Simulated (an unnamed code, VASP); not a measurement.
# SnGe5: VASP beside the unnamed code

INCAR

```
PREC = Accurate ; ENCUT = 520
EDIFF = 1E-6 ; ISMEAR = 0
SIGMA = 0.1 ; LREAL = False
LASPH = True ; NELM = 80
ALGO = Normal ; ISIF = 2
LWAVE = False ; LCHARG = True
GGA = PE ; LELF = True
LVHAR = True ; NBANDS = 51
```

The input KPOINTS:

```
Automatic mesh
0
Gamma
  6 6 2
```

Contents of POSCAR:

```
SnGe5
1.0
    3.0843953900      0.0000000000      0.0000000000
    0.0000000000      3.0843953900      0.0000000000
    0.0000000000      0.0000000000     13.0859813800
Sn Ge
1 5
Direct
    0.5000000000      0.5000000000      0.5000000000
    0.0000000000      0.0000000000      0.6666666700
    0.5000000000      0.5000000000      0.8333333300
    0.0000000000      0.0000000000      0.0000000000
    0.5000000000      0.5000000000      0.1666666700
    0.0000000000      0.0000000000      0.3333333300
```

Input for the unnamed code:

```yaml
crystal:
  lattice:
    - [3.08439539, 0.0, 0.0]
    - [0.0, 3.08439539, 0.0]
    - [0.0, 0.0, 13.08598138]
  atoms:
    - { symbol: Sn, position: [0.5, 0.5, 0.5] }
    - { symbol: Ge, position: [0.0, 0.0, 0.66666667] }
    - { symbol: Ge, position: [0.5, 0.5, 0.83333333] }
    - { symbol: Ge, position: [0.0, 0.0, 0.0] }
    - { symbol: Ge, position: [0.5, 0.5, 0.16666667] }
    - { symbol: Ge, position: [0.0, 0.0, 0.33333333] }
basis:
  ecutwfc: 420
kpoints:
  mp_grid: { grid: [6, 6, 2] }
hamiltonian:
  xc: pbe
scf:
  occupations: { method: gaussian, width: 0.1 }
  lower_state_search: "off"
output:
  forces: true
  stress: true
  eigenvalues: true
```

Alike in both runs: task single point; functional PBE; k mesh 6 × 6 × 2; occupations gaussian, width 0.1 eV; no spin polarisation.

|  | VASP | unnamed code |
| --- | --- | --- |
| version | VASP 6.6.1 | unnamed code |
| potentials or method | VASP PAW PBE potentials, release 64 (Sn_d, Ge_d) | scalar-relativistic, plane waves, PAW |
| plane-wave cutoff (eV) | 520 | 420 |
| valence electrons in the cell | 84 | 84 |

```csv
,VASP,unnamed code,unnamed code less VASP
gap on the k mesh at the Fermi level (eV),none,none,-
pressure (GPa),1.4,1.4,+0.01
"traceless stress, the component that is largest in VASP (GPa)",-2.37,-2.36,+0.002
rms of the force components (eV/Å),0.237,0.237,+0.0001
```

Atom by atom the forces differ by 0.000 eV/Å (rms over components). A gap of «none» marks a metal or a gap that the smearing closes. With one functional, cell and mesh, what is left measures potentials, basis and numerics.

Run times:

- unnamed code: 3.6 s of wall time on 1 thread of an Intel Xeon 6975P-C (Granite Rapids), started by `dft run input.yaml --threads 1 --pin off --max-ram 2560MiB --backend cpu --events-out ev --progress --plain --runs-dir out`.

Each run was timed once on a host shared with other jobs, which can slow it. A run may also have computed things that aren't shown. The unnamed code was a development build.
